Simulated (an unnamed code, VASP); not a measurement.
## TiRh3: VASP beside the unnamed code

```
Ti Rh
1.0
     3.77059    0.00000    0.00000
     0.00000    3.77059    0.00000
     0.00000    0.00000    3.77059
Ti Rh
1 3
Cartesian
  0.0000 0.0000 0.0000
  0.0000 1.8853 1.8853
  1.8853 0.0000 1.8853
  1.8853 1.8853 0.0000
```

Alike in both runs: functional LDA; k mesh 12 × 12 × 12; occupations gaussian, width 0.1 eV; no spin polarisation.

The unnamed code relaxed the structure, and its values are those at the end. VASP's run is a single point on that final structure, the one shown.

|  | VASP | unnamed code |
| --- | --- | --- |
| version | VASP 6.6.1 | unnamed code |
| potentials or method | VASP PAW LDA potentials, release 64 (Ti_sv, Rh_pv) | scalar-relativistic, plane waves, PAW |
| plane-wave cutoff (eV) | 520 | 420 |
| valence electrons in the cell | 57 | 63 |

|  | VASP | unnamed code | unnamed code less VASP |
| --- | --- | --- | --- |
| gap on the k mesh at the Fermi level (eV) | none | none | - |
| pressure (GPa) | 0.8 | 0.0 | -0.79 |

LDA's correlation is that of Perdew and Zunger in VASP and of Perdew and Wang (1992) in the unnamed code. A gap of «none» marks a metal or a gap that the smearing closes. VASP's potentials hold 57 valence electrons a cell and the unnamed code's 63, so a difference there can come from the potentials and not from the codes.
